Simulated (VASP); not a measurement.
# InGa3As4 (P-4m2) in VASP: relaxation of cell and atoms with PBE

Aim: the relaxation of cell and atoms of InGa3As4 with PBE.

Program: VASP 6.6.1. These are calculated values, not measurements. Logs are shortened: lines on timing, memory, paths and dates and some standing lists are left out, and cuts for length are marked.

## 1. The cell of the first run

The structure is tetragonal, space group P-4m2 (No. 115). The conventional cell has a = 3.962 Å, b = 3.962 Å, c = 11.205 Å, α = 90.00°, β = 90.00°, γ = 90.00°. Ga (site symmetry 2mm) has 4 As at 2.43 Å within 3.2 Å. Ga (site symmetry -4m2) has 4 As at 2.43 Å within 3.2 Å. Within 3.2 Å of As (site symmetry 2mm) lie 4 Ga at 2.43 Å. Within 3.2 Å of As (site symmetry 2mm) lie 2 In at 2.43 Å and 2 Ga at 2.43 Å. Within 3.2 Å of In (site symmetry -4m2) lie 4 As at 2.43 Å.

## 2. Relaxation of cell and atoms, PBE

File INCAR:

```
PREC     = Accurate       # precision mode
ENCUT    = 600            # plane-wave cutoff, eV
EDIFF    = 1E-6           # SCF threshold, eV
ISMEAR   = -1             # smearing method
SIGMA    = 0.02           # smearing width, eV
LREAL    = False          # projectors in reciprocal space
LASPH    = True           # aspherical terms in the spheres
NELM     = 60             # most SCF steps
ALGO     = Normal         # electronic algorithm
ISIF     = 3              # what is computed and relaxed
LWAVE    = False          # write WAVECAR
LCHARG   = False          # write CHGCAR
GGA      = PE             # functional
IBRION   = 2              # ionic algorithm
NSW      = 80             # ionic steps
EDIFFG   = -0.005         # ionic threshold
```

File KPOINTS:

```
regular mesh
0
Gamma
  6 6 2
```

File POSCAR:

```
InGa3As4
1.0
    3.9616822355      0.0000000000      0.0000000000
    0.0000000000      3.9616822355      0.0000000000
    0.0000000000      0.0000000000     11.2053294945
Ga As In
3 4 1
Direct
    0.0000000000      0.0000000000      0.7500000000
    0.5000000000      0.5000000000      0.0000000000
    0.0000000000      0.0000000000      0.2500000000
    0.0000000000      0.5000000000      0.8750000000
    0.5000000000      0.0000000000      0.1250000000
    0.0000000000      0.5000000000      0.3750000000
    0.5000000000      0.0000000000      0.6250000000
    0.5000000000      0.5000000000      0.5000000000
```

Potentials or basis: VASP PAW PBE potentials, release 64 (Ga_d, As, In_d).

Command:

```console
$ cat potpaw_PBE.64/Ga_d/POTCAR potpaw_PBE.64/As/POTCAR potpaw_PBE.64/In_d/POTCAR > POTCAR
$ mpirun -np 1 vasp_std > vasp.out
```

OUTCAR:

```text
PREC = Accurate
   ENCUT = 600
   EDIFF = 1E-6
   ISMEAR = -1
   LREAL = False
   LASPH = True
   NELM = 60
   ISIF = 3
   GGA = PE
   IBRION = 2
   NSW = 80
   EDIFFG = -0.005

 ion  position               nearest neighbor table
   1  0.000  0.000  0.750-   4 2.43   7 2.43   4 2.43   7 2.43
   2  0.500  0.500  0.000-   4 2.43   5 2.43   5 2.43   4 2.43
   3  0.000  0.000  0.250-   5 2.43   6 2.43   6 2.43   5 2.43
   4  0.000  0.500  0.875-   1 2.43   2 2.43   1 2.43   2 2.43
   5  0.500  0.000  0.125-   2 2.43   3 2.43   2 2.43   3 2.43
   6  0.000  0.500  0.375-   3 2.43   8 2.43   3 2.43   8 2.43
   7  0.500  0.000  0.625-   1 2.43   8 2.43   8 2.43   1 2.43
   8  0.500  0.500  0.500-   6 2.43   7 2.43   7 2.43   6 2.43

  LATTYP: Found a simple tetragonal cell.
 ALAT       =     3.9616822355
 C/A-ratio  =     2.8284271247

  Lattice vectors:

 A1 = (   3.9616822355,   0.0000000000,   0.0000000000)
 A2 = (   0.0000000000,   3.9616822355,   0.0000000000)
 A3 = (   0.0000000000,   0.0000000000,  11.2053294945)

Analysis of symmetry for initial positions (statically):
=====================================================================
 Subroutine PRICEL returns:
 Original cell was already a primitive cell.

 Routine SETGRP: Setting up the symmetry group for a
 simple tetragonal supercell.

 Subroutine GETGRP returns: Found  8 space group operations
 (whereof  8 operations were pure point group operations)
 out of a pool of 16 trial point group operations.

The static configuration has the point symmetry D_2d.

Analysis of symmetry for dynamics (positions and initial velocities):
=====================================================================
 Subroutine PRICEL returns:
 Original cell was already a primitive cell.

 Routine SETGRP: Setting up the symmetry group for a
 simple tetragonal supercell.

 Subroutine GETGRP returns: Found  8 space group operations
 (whereof  8 operations were pure point group operations)
 out of a pool of 16 trial point group operations.

The dynamic configuration has the point symmetry D_2d.

 Subroutine INISYM returns: Found  8 space group operations
 (whereof  8 operations are pure point group operations),
 and found     1 'primitive' translations

----------------------------------------------------------------------------------------

                                     Primitive cell

  volume of cell :     175.8668

  direct lattice vectors                    reciprocal lattice vectors
     3.961682236  0.000000000  0.000000000     0.252418024  0.000000000  0.000000000
     0.000000000  3.961682236  0.000000000     0.000000000  0.252418024  0.000000000
     0.000000000  0.000000000 11.205329495     0.000000000  0.000000000  0.089243248

  length of vectors
     3.961682236  3.961682236 11.205329495     0.252418024  0.252418024  0.089243248

  position of ions in fractional coordinates (direct lattice)
     0.000000000  0.000000000  0.750000000
     0.500000000  0.500000000  0.000000000
     0.000000000  0.000000000  0.250000000
     0.000000000  0.500000000  0.875000000
     0.500000000  0.000000000  0.125000000
     0.000000000  0.500000000  0.375000000
     0.500000000  0.000000000  0.625000000
     0.500000000  0.500000000  0.500000000

  ion indices of the primitive-cell ions
   primitive index   ion index
                 1           1
                 2           2
                 3           3
                 4           4
                 5           5
                 6           6
                 7           7
                 8           8

----------------------------------------------------------------------------------------

 KPOINTS: regular mesh

Automatic generation of k-mesh.
 Grid dimensions read from file:
 generate k-points for:    6    6    2

 Generating k-lattice:

  Cartesian coordinates                     Fractional coordinates (reciprocal lattice)
     0.042069671  0.000000000  0.000000000     0.166666667  0.000000000  0.000000000
     0.000000000  0.042069671  0.000000000     0.000000000  0.166666667  0.000000000
     0.000000000  0.000000000  0.044621624     0.000000000  0.000000000  0.500000000

  Length of vectors
     0.042069671  0.042069671  0.044621624

  Shift w.r.t. Gamma in fractional coordinates (k-lattice)
     0.000000000  0.000000000  0.000000000

 Subroutine IBZKPT returns following result:
 ===========================================

 Found     20 irreducible k-points:

 Following reciprocal coordinates:
            Coordinates               Weight
  0.000000  0.000000  0.000000      1.000000
  0.166667  0.000000  0.000000      4.000000
  0.333333  0.000000  0.000000      4.000000
  0.500000  0.000000  0.000000      2.000000
  0.166667  0.166667  0.000000      4.000000
  0.333333  0.166667  0.000000      8.000000
[... 12 lines left out ...]
  0.500000  0.333333  0.500000      4.000000
  0.500000  0.500000  0.500000      1.000000
   k-points           NKPTS =     20   k-points in BZ     NKDIM =     20   number of bands    NBANDS=     43
   number of dos      NEDOS =    301   number of ions     NIONS =      8
   total plane-waves  NPLWV =  92160
   dimension x,y,z NGX =    32 NGY =   32 NGZ =   90
   dimension x,y,z NGXF=    64 NGYF=   64 NGZF=  180
   ions per type =               3   4   1
   NGX,Y,Z   is equivalent  to a cutoff of  13.43, 13.43, 13.35 a.u.
   NGXF,Y,Z  is equivalent  to a cutoff of  26.86, 26.86, 26.71 a.u.
 SYSTEM =  unknown system
   PREC   = accura    normal or accurate (medium, high low for compatibility)
   ISTART =      0    job   : 0-new  1-cont  2-samecut
   ICHARG =      2    charge: 1-file 2-atom 10-const
   ISPIN  =      1    spin polarized calculation?
   LNONCOLLINEAR =      F non collinear calculations
   LSORBIT =      F    spin-orbit coupling
   LASPH  =      T    aspherical Exc in radial PAW
   ENCUT  =  600.0 eV  44.10 Ry    6.64 a.u.   7.91  7.91 22.38*2*pi/ulx,y,z
   NELM   =     60;   NELMIN=  2; NELMDL= -5     # of ELM steps
   EDIFF  = 0.1E-05   stopping-criterion for ELM
   LREAL  =      F    real-space projection
   EDIFFG = -.5E-02   stopping-criterion for IOM
   NSW    =     80    number of steps for IOM
   IBRION =      2    ionic relax: 0-MD 1-quasi-New 2-CG
   NFREE  =      1    steps in history (QN), initial steepest desc. (CG)
   ISIF   =      3    stress and relaxation
   ISYM   =      2    0-nonsym 1-usesym 2-fastsym
   POTIM  = 0.5000    time-step for ionic-motion
   TEBEG  =    0.0;   TEEND  =   0.0 temperature during run
   PSTRESS=    0.0 pullay stress
   NELECT =      72.0000    total number of electrons
   NUPDOWN=      -1.0000    fix difference up-down
   EMIN   =  10.00;   EMAX   =-10.00  energy-range for DOS
   EFERMI =   0.00;   METHOD = LEGACY
   ISMEAR =    -1;   SIGMA  =   0.02  broadening in eV -4-tet -1-fermi 0-gaus
   EFERMI_NEDOS =   21; number of points for ismear=-14 and -15
   IALGO  =     38    algorithm
   IMIX   =      4    mixing-type and parameters
     AMIX     =   0.40;   BMIX     =  1.00
     AMIX_MAG =   1.60;   BMIX_MAG =  1.00
  volume/ion in A,a.u.               =      21.98       148.35
  Fermi-wavevector in a.u.,A,eV,Ry     =   1.215601  2.297153 20.105134  1.477686
  Thomas-Fermi vector in A             =   2.350983
   LORBIT       =      0    0 simple, 1 ext, 2 COOP (PROOUT), +10 PAW based schemes
   GGA     = PE    functional components
   LHFCALC =     F    Hartree Fock is set to
   AEXX    =    0.0000 exact exchange contribution
   IVDW    =     0    specifies the selected vdW correction
   LEPSILON=     F    determine dielectric tensor
   LRPA    =     F    only Hartree local field effects (RPA)
 conjugate gradient relaxation of ions
 non-spin polarized calculation
  energy-cutoff  :      600.00
  volume of cell :      175.87
 maximum number of plane-waves:      5904
 NGX is ok and might be reduce to    32
   NGX = 15   NGY = 15   NGZ = 45

--------------------------------------- Ionic step        1  -------------------------------------------

 number of electron      71.9999967 magnetization

 Free energy of the ion-electron system (eV)
  ---------------------------------------------------
  ext. energy  EPLUGINS =         0.00000000
  ---------------------------------------------------
  free energy    TOTEN  =       -31.28750984 eV

  energy without entropy =      -31.28750984  energy(sigma->0) =      -31.28750984

 E-fermi :   5.3323     XC(G=0):  -9.8178

 val. band max:        4.9492336299   @ k =   0.0000   0.0000   0.0000
 cond. band min:       5.6945784484   @ k =   0.0000   0.0000   0.0000
 fundamental gap:      0.7453448185
 Fermi energy:         5.3322968809

 k-point     1 :       0.0000    0.0000    0.0000
  band No.  band energies     occupation
      1     -10.2174      2.00000
      2     -10.0723      2.00000
      3     -10.0690      2.00000
      4      -9.9911      2.00000
      5      -9.9911      2.00000
      6      -9.9857      2.00000
[... 1028 lines left out ...]
  FREE ENERGIE OF THE ION-ELECTRON SYSTEM (eV)
  ---------------------------------------------------
  free  energy   TOTEN  =       -32.2958371548 eV

  energy  without entropy=      -32.2947631974  energy(sigma->0) =      -32.29530018

[... ionic steps 4 to 11 ...]

--------------------------------------- Ionic step       12  -------------------------------------------

 number of electron      71.9999974 magnetization

------------------------ aborting loop because EDIFF is reached ----------------------------------------

  FORCE on cell =-STRESS in cart. coord.  units (eV):
  Direction    XX          YY          ZZ          XY          YZ          ZX
  --------------------------------------------------------------------------------------
  -------------------------------------------------------------------------------------
  Total       -0.0385994     -0.0385994     -0.0484005      0.0000000     -0.0000000      0.0000000
  in kB       -0.3064936     -0.3064936     -0.3843180      0.0000000     -0.0000000      0.0000000
  external PRESSURE =      -0.3324351 kB  Pullay stress =       0.0000000 kB
[... 69 lines left out ...]
  energy  without entropy=      -32.3935715002  energy(sigma->0) =      -32.39401725

--------------------------------------- Ionic step       14  -------------------------------------------

 number of electron      71.9999974 magnetization

 Free energy of the ion-electron system (eV)
  ---------------------------------------------------
  ext. energy  EPLUGINS =         0.00000000
  ---------------------------------------------------
  free energy    TOTEN  =       -32.39446233 eV

  energy without entropy =      -32.39357080  energy(sigma->0) =      -32.39401656

 E-fermi :   3.6283     XC(G=0):  -9.2057

 val. band max:        3.6268512296   @ k =   0.0000   0.0000   0.0000
 cond. band min:       4.2821825598   @ k =   0.5000   0.0000   0.0000
 fundamental gap:      0.6553313302
 Fermi energy:         3.6283376442

 k-point     1 :       0.0000    0.0000    0.0000
  band No.  band energies     occupation
      1     -11.2076      2.00000
      2     -11.1843      2.00000
      3     -11.1425      2.00000
      4     -11.1327      2.00000
      5     -11.1327      2.00000
      6     -11.1234      2.00000
[... 944 lines left out ...]
  FREE ENERGIE OF THE ION-ELECTRON SYSTEM (eV)
  ---------------------------------------------------
  free  energy   TOTEN  =       -32.3944623319 eV

  energy  without entropy=      -32.3935707974  energy(sigma->0) =      -32.39401656

 reached required accuracy - stopping structural energy minimisation
```

Run time: 19 min. Hardware: 1 thread of Intel Xeon Platinum 8488C (Sapphire Rapids), shared host; peak memory 0.41 GiB.

Results:

```
Free energy                           : -32.3945 eV
Relaxed volume                        : 25.21 Å³/atom
Relaxed cell                          : a = 4.142 Å, b = 4.142 Å, c = 11.756 Å, α = 90.00°, β = 90.00°, γ = 90.00°
Space group after relaxing (to 0.1 Å) : P-4m2 (No. 115)
Energy gained by relaxing             : 138.4 meV/atom
Ionic steps                           : 14
Pressure after relaxing               : 0.0 GPa
Largest force after relaxing          : 0.005 eV/Å
Band gap on the k mesh                : zero (filled and empty bands touch)
```

Forces on the atoms (eV/Å):
```
Ga   0.000  0.000 -0.005
Ga   0.000  0.000  0.000
Ga   0.000  0.000  0.005
As   0.000  0.000 -0.005
As   0.000  0.000  0.005
As   0.000  0.000  0.001
As   0.000  0.000 -0.001
In   0.000  0.000  0.000
```

Step by step:
```
step  energy change (eV)  largest force (eV/Å)  pressure (GPa)  volume (Å³)
   1              0.0000                2.0569           11.49       175.87
   2             -0.8267                0.4239           -3.70       219.13
   3             -1.0083                0.5693           -0.40       204.07
   4             -1.0462                0.3577           -0.16       202.96
   5             -1.0798                0.2908            0.53       199.96
   6             -1.0813                0.2609            0.40       200.47
   7             -1.0987                0.1958           -0.14       202.27
   8             -1.1014                0.1604           -0.43       203.33
   9             -1.1066                0.0447            0.17       201.20
  10             -1.1068                0.0369            0.02       201.56
  11             -1.1068                0.0365            0.07       201.52
  12             -1.1069                0.0164           -0.03       201.78
  13             -1.1070                0.0110            0.03       201.70
  14             -1.1070                0.0050           -0.01       201.72
```

Final structure:
```
Ga As In
1.0
     4.14232    0.00000    0.00000
     0.00000    4.14232    0.00000
     0.00000    0.00000   11.75591
Ga As In
3 4 1
Direct
  0.00000 0.00000 0.75915
  0.50000 0.50000 0.00000
  0.00000 0.00000 0.24085
  0.00000 0.50000 0.87968
  0.50000 0.00000 0.12032
  0.00000 0.50000 0.36026
  0.50000 0.00000 0.63974
  0.50000 0.50000 0.50000
```

Caveat: semilocal functionals underestimate gaps, so a narrow gap can read as zero; spin-orbit coupling is left out, which moves the levels of the heavy elements.
